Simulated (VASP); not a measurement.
# Cr: relaxation of cell and atoms with PBEsol

Crystal: Cr.

```
CELL_PARAMETERS angstrom
0.00000 2.52977 2.52977
2.52977 0.00000 2.52977
2.52977 2.52977 0.00000
ATOMIC_POSITIONS crystal
Cr 0.12500 0.12500 0.12500
Cr 0.87500 0.87500 0.87500
```

This isn't the form of Cr at room conditions, which is bcc.

```yaml
Program: VASP 6.6.1
Task: relaxation of cell and atoms
Functional: PBEsol
Potentials_or_basis: VASP PAW PBE potentials, release 64 (Cr_pv)
Cutoff: 500 eV
k_mesh: 11 × 11 × 11
Occupations: fermi-dirac, width 0.05 eV
Spin: collinear spin, ferromagnetic start
Starting_moments: "[1.5, 1.5] μB"
Dipole_correction: no
Further_INCAR_settings: ALGO = Normal; EDIFF = 1e-07; IBRION = 2; EDIFFG = -0.01; NSW = 80; ISIF = 3
```

```json
{
 "Relaxed volume": "15.75 Å³/atom",
 "Relaxed cell": "a = 3.545 Å, b = 3.545 Å, c = 3.545 Å, α = 60.00°, β = 60.00°, γ = 60.00°",
 "Space group after relaxing (to 0.1 Å)": "Fd-3m (No. 227)",
 "Energy gained by relaxing": "4.4 meV/atom",
 "Ionic steps": "3",
 "Pressure after relaxing": "0.0 GPa",
 "Band gap on the k mesh": "zero (filled and empty bands overlap)",
 "Net moment": "0.00 μB per cell",
 "Valence electrons inside the program's atomic spheres": "Cr 11.20"
}
```

Step by step:
| step | energy change (eV) | largest force (eV/Å) | pressure (GPa) | volume (Å³) |
| --- | --- | --- | --- | --- |
| 1 | 0.0000 | 0.0000 | -3.12 | 32.38 |
| 2 | -0.0050 | 0.0000 | 2.20 | 30.92 |
| 3 | -0.0088 | 0.0000 | -0.01 | 31.49 |

Final structure:
```yaml
crystal:
  lattice:
    - [0.00000, 2.50642, 2.50642]
    - [2.50642, 0.00000, 2.50642]
    - [2.50642, 2.50642, 0.00000]
  atoms:
    - { symbol: Cr, position: [0.12500, 0.12500, 0.12500] }
    - { symbol: Cr, position: [0.87500, 0.87500, 0.87500] }
```

Levels at points of the mesh, in eV from the Fermi level:
Spin up:
```
           k point  band 9  band 10  band 11  band 12  band 13  band 14  band 15  band 16
(0.00, 0.00, 0.00)   -1.69    -1.12    -1.12    -1.12     1.12     1.12     1.12     3.30
```
Spin down:
```
           k point  band 9  band 10  band 11  band 12  band 13  band 14  band 15  band 16
(0.00, 0.00, 0.00)   -1.69    -1.12    -1.12    -1.12     1.12     1.12     1.12     3.30
```

It took 3.6 min on 1 thread of Oxide Virtual Turin-like Processor (shared host), peak memory 0.17 GiB.

Caveat: the moments typed at the start vanished in this run; the PAW data sets were made with another functional, which shifts forces and pressure a little.
